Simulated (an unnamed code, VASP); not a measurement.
# TaTiAlWC4: VASP beside the unnamed code

Contents of INCAR:

```
SYSTEM = TaTiAlWC4
ALGO = Normal ; EDIFF = 1E-6
EDIFFG = -0.04 ; ENCUT = 600
GGA = PE ; IBRION = 2
ISIF = 3 ; ISMEAR = 0
ISYM = 0 ; LASPH = .True.
LCHARG = .False. ; LREAL = Auto
LWAVE = .False. ; NELM = 100
NSW = 70 ; PREC = Accurate
SIGMA = 0.1
```

File KPOINTS:

```
k-points
0
Gamma
  3 3 3
  0 0 0
```

The input POSCAR:

```
TaTiAlWC4
1.0
   -4.3640500000      4.3640500000      0.0000000000
   -4.3640500000      0.0000000000      4.3640500000
    0.0000000000      4.3640500000      4.3640500000
C Al Ti Ta W
8 2 2 2 2
Direct
    0.7516423505      0.7552847641      0.7473032706
    0.2487696922      0.7509474766      0.7557281052
    0.7502167115      0.2490631243      0.7492929285
    0.7575117823      0.7494963317      0.2505471882
    0.2556086085      0.2479863482      0.7459587510
    0.2446641800      0.7537351201      0.2457682158
    0.7515376295      0.2432793708      0.2553137843
    0.2461357474      0.2552460368      0.2496394997
    0.9998452094      0.9952115257      0.9974831386
    0.0034661414      0.5007454546      0.9950029086
    0.5048682565      0.0050014001      0.9922881669
    0.9968027296      0.5015670107      0.4985007647
    0.0033327198      0.9976309525      0.4994770187
    0.5038738941      0.5040636454      0.9960117352
    0.5014354112      0.9985424709      0.4943527717
    0.4999894280      0.5055196105      0.4969614036
```

Input for the unnamed code:

```yaml
crystal:
  lattice:
    - [-4.36405, 4.36405, 0.0]
    - [-4.36405, 0.0, 4.36405]
    - [0.0, 4.36405, 4.36405]
  atoms:
    - { symbol: C, position: [0.7516423505, 0.7552847641, 0.7473032706] }
    - { symbol: C, position: [0.2487696922, 0.7509474766, 0.7557281052] }
    - { symbol: C, position: [0.7502167115, 0.2490631243, 0.7492929285] }
    - { symbol: C, position: [0.7575117823, 0.7494963317, 0.2505471882] }
    - { symbol: C, position: [0.2556086085, 0.2479863482, 0.745958751] }
    - { symbol: C, position: [0.24466418, 0.7537351201, 0.2457682158] }
    - { symbol: C, position: [0.7515376295, 0.2432793708, 0.2553137843] }
    - { symbol: C, position: [0.2461357474, 0.2552460368, 0.2496394997] }
    - { symbol: Al, position: [0.9998452094, 0.9952115257, 0.9974831386] }
    - { symbol: Al, position: [0.0034661414, 0.5007454546, 0.9950029086] }
    - { symbol: Ti, position: [0.5048682565, 0.0050014001, 0.9922881669] }
    - { symbol: Ti, position: [0.9968027296, 0.5015670107, 0.4985007647] }
    - { symbol: Ta, position: [0.0033327198, 0.9976309525, 0.4994770187] }
    - { symbol: Ta, position: [0.5038738941, 0.5040636454, 0.9960117352] }
    - { symbol: W, position: [0.5014354112, 0.9985424709, 0.4943527717] }
    - { symbol: W, position: [0.499989428, 0.5055196105, 0.4969614036] }
  symmetry: { detect: false }
basis:
  ecutwfc: 420
kpoints:
  mp_grid: { grid: [3, 3, 3], shift: [0.0, 0.0, 0.0] }
hamiltonian:
  xc: pbe
scf:
  occupations: { method: gaussian, width: 0.1 }
  lower_state_search: "off"
output:
  forces: true
  stress: true
  eigenvalues: true
relax:
  adjacent_minimum: "off"
  f_tol: 0.04
  max_steps: 50
  cell: { stress_tol: 0.3 }
```

Alike in both runs: task relaxation of cell and atoms; functional PBE; k mesh 3 × 3 × 3; occupations gaussian, width 0.1 eV; no spin polarisation.

|  | VASP | unnamed code |
| --- | --- | --- |
| version | VASP 6.6.1 | unnamed code |
| potentials or method | VASP PAW PBE potentials, release 64 (C, Al, Ti_sv, Ta_pv, W_sv) | scalar-relativistic, plane waves, PAW |
| plane-wave cutoff (eV) | 600 | 420 |
| valence electrons in the cell | 112 | 116 |

|  | VASP | unnamed code | unnamed code less VASP |
| --- | --- | --- | --- |
| gap on the k mesh at the Fermi level, each at its own relaxed structure (eV) | none | none | - |
| relaxed volume (Å³/atom) | 10.38 | 10.37 | -0.012 |
| relaxed length of the cell vector where the two differ most in proportion (Å) | 6.171 | 6.169 | -0.0027 |

A gap of «none» marks a metal or a gap that the smearing closes. VASP's potentials hold 112 valence electrons a cell and the unnamed code's 116, so a difference there can come from the potentials and not from the codes.

The k mesh is coarse, so the values compare programs but aren't converged. Neither program's run includes spin-orbit coupling.

Run times:

- unnamed code: 13 s of wall time on 4 threads of an Intel Xeon 6975P-C (Granite Rapids), started by `dft run input.yaml --threads 4 --pin off --max-ram 9216MiB --backend cpu --events-out ev --progress --plain --runs-dir out`.

Each time is that of a single run on a host shared with other jobs, which can slow it. The unnamed code's time covers its whole relaxation, of 5 steps. The unnamed code was a development build. These times show the scale of the cost.
